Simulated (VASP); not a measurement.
Input of a VASP 6.6.1 run:

POSCAR

```
Cu
1.0
   -5.3649933597      0.0000000000      5.3649933597
   -5.3649933597     -5.3649933597      0.0000000000
    0.0000000000     -5.3649933597      5.3649933597
Cu
28
Direct
   -0.0316426412      0.6967694747     -0.0297462262
   -0.0003945689      0.3336596751      0.0011757926
   -0.0002190012     -0.0025615353      0.0013069564
   -0.0304145970      0.6955067026      0.3632961186
   -0.0290375518      0.3048116093      0.3620430386
    0.0002470244     -0.0000139968      0.3326530806
    0.0009492338      0.6645783793      0.6668011254
   -0.0005660459      0.3334884556      0.6658777736
    0.0006648710      0.0002530790      0.6665855164
    0.3667184438      0.7012553894     -0.0340027142
    0.3656308334      0.2995475639     -0.0327145197
    0.3283377520      0.0001483768      0.0045428612
    0.3315638749      0.6656107577      0.3330054553
    0.3643680767      0.3009619177      0.3660436179
    0.3317389347      0.0017069219      0.3331712209
    0.3314375987      0.6654335592      0.6700664871
    0.3290798712      0.3364305568      0.6667561092
    0.3287591287      1.0005635303      0.6663436057
    0.6668710228      0.6632142598      0.0036794060
    0.6625919393      0.3341461377      0.0015175899
    0.6666506682     -0.0010799810      0.0033279754
    0.6669513918      0.6659542118      0.3334346900
    0.6669271131      0.3350450074      0.3318475179
    0.6665903893      0.9989329797      0.3315659832
    0.6672216404      0.6634421431      0.6656488291
    0.6672623418      0.3353374181      0.6655984263
    0.6637378892     -0.0004029268      0.6686406510
    0.1738538227      0.5002267634      0.1611987150
```

INCAR.step1

```
  ALGO = Normal
  EDIFF = 1E-4
  ENCUT = 520
  GGA = PE
  ISMEAR = 0
  LASPH = True
  LCHARG = False
  LREAL = Auto
  LUSENCCL = False
  LWAVE = True
  NBANDS = 174
  NELM = 100
  PREC = Accurate
  SIGMA = 0.1
```

The input INCAR.step2:

```
  ALGO = Normal
  EDIFF = 1E-7
  ENCUT = 520
  ISIF = 2
  ISMEAR = 0
  ISTART = 1
  LASPH = True
  LCHARG = False
  LMIXTAU = True
  LREAL = Auto
  LUSENCCL = False
  LWAVE = False
  METAGGA = R2SCAN
  NBANDS = 174
  NELM = 100
  PREC = Accurate
  SIGMA = 0.1
```

KPOINTS

```
k-points
0
Gamma
  4 4 4
```

Potentials or basis: VASP PAW PBE potentials, release 64 (Cu).

Command:

```sh
$ cat potpaw_PBE.64/Cu/POTCAR > POTCAR
$ cp INCAR.step1 INCAR
$ mpirun -np 1 vasp_std > vasp.out
$ cp INCAR.step2 INCAR
$ mpirun -np 1 vasp_std > vasp.out
```

Question: Predict the band gap on the k mesh.

Answer: Zero (bands 154 and 155 overlap by 1.38 eV).

Question: Estimate the pressure.

Answer: 14.0 GPa.

Question: Predict the largest force.

Answer: 0.016 eV/Å.

Forces on the atoms (eV/Å):
```
Cu  -0.001  0.000 -0.010
Cu  -0.002 -0.001 -0.001
Cu   0.001  0.001  0.001
Cu   0.000 -0.008  0.001
Cu   0.012 -0.009 -0.004
Cu  -0.007  0.004  0.006
Cu  -0.008  0.007  0.006
Cu  -0.004  0.003 -0.005
Cu  -0.010  0.006 -0.002
Cu   0.001  0.005  0.000
Cu   0.001  0.007 -0.003
Cu   0.002 -0.007 -0.001
Cu  -0.001  0.003  0.006
Cu   0.003 -0.002  0.008
Cu  -0.004  0.000  0.001
Cu  -0.001  0.005  0.003
Cu  -0.004 -0.003 -0.001
Cu   0.006  0.001 -0.005
Cu   0.000 -0.005  0.005
Cu  -0.002  0.001  0.001
Cu   0.004 -0.004  0.005
Cu   0.007  0.000  0.000
Cu   0.000 -0.003 -0.001
Cu   0.004  0.006 -0.003
Cu   0.001 -0.003 -0.006
Cu   0.002  0.000 -0.002
Cu  -0.006  0.002  0.003
Cu   0.004 -0.003 -0.001
```

Caveat: the cell differs from its parent crystal (with an interstitial atom, then relaxed in part); the PAW data sets were made with another functional, which shifts forces and pressure a little.

The r2SCAN single point behind this (28 atoms in its input) needed 42 min of wall time on one NVIDIA H100 GPU, with one MPI rank of AMD EPYC 7R13 (Zen 3). The host and GPU were shared with other jobs.
